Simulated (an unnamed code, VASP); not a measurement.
# BAs: VASP beside the unnamed code

INCAR

```
PREC = Accurate ; ENCUT = 500
EDIFF = 1E-6 ; ISMEAR = 0
SIGMA = 0.05 ; LREAL = F
LASPH = T ; NELM = 120
ALGO = Normal ; ISIF = 2
LWAVE = F ; LCHARG = T
GGA = PS ; LELF = T
LVHAR = T ; NBANDS = 11
GGA_COMPAT = F
```

Contents of KPOINTS:

```
regular mesh
0
Gamma
  6 6 6
```

File POSCAR:

```
BAs
1.0
    0.0000000000      2.3996195998      2.3996195998
    2.3996195998      0.0000000000      2.3996195998
    2.3996195998      2.3996195998      0.0000000000
B As
1 1
Direct
    0.0000000000      0.0000000000      0.0000000000
    0.2500000000      0.2500000000      0.2500000000
```

Input for the unnamed code:

```yaml
crystal:
  lattice:
    - [0.0, 2.3996195998, 2.3996195998]
    - [2.3996195998, 0.0, 2.3996195998]
    - [2.3996195998, 2.3996195998, 0.0]
  atoms:
    - { symbol: B, position: [0.0, 0.0, 0.0] }
    - { symbol: As, position: [0.25, 0.25, 0.25] }
basis:
  ecutwfc: 420
kpoints:
  mp_grid: { grid: [6, 6, 6] }
hamiltonian:
  xc: pbesol
scf:
  occupations: { method: gaussian, width: 0.05 }
output:
  forces: true
  stress: true
  eigenvalues: true
```

Alike in both runs: task single point; functional PBEsol; k mesh 6 × 6 × 6; occupations gaussian, width 0.05 eV; no spin polarisation.

```csv
,VASP,unnamed code
version,VASP 6.6.1,unnamed code
potentials or method,"VASP PAW PBE potentials, release 64 (B, As)","scalar-relativistic, plane waves, PAW"
plane-wave cutoff (eV),500,420
valence electrons in the cell,8,18
```

|  | VASP | unnamed code | unnamed code less VASP |
| --- | --- | --- | --- |
| gap on the k mesh at the Fermi level (eV) | 1.19 | 1.20 | +0.008 |
| least direct gap on the mesh (eV) | 3.22 | 3.22 | +0.004 |
| pressure (GPa) | -1.8 | -2.6 | -0.80 |

VASP's potentials were made for PBE, not for PBEsol. VASP's potentials hold 8 valence electrons a cell and the unnamed code's 18, so a difference there can come from the potentials and not from the codes.

Run times:

|  | VASP | unnamed code |
| --- | --- | --- |
| wall time | not given | 0.87 s |
| run on | 1 core | 1 thread |
| processor | Intel Xeon 8259CL | Intel Xeon Platinum 8375C (Ice Lake) |
| launch command | `mpirun -np 1 vasp_std > vasp.out` | `dft run input.yaml --threads 1 --pin off --max-ram 1228MiB --backend cpu --events-out ev --progress --plain --runs-dir out` |

Each run was timed once on a host shared with other jobs, which can slow it. A run may also have computed things that aren't shown. The unnamed code was a development build. These times show the scale of the cost.
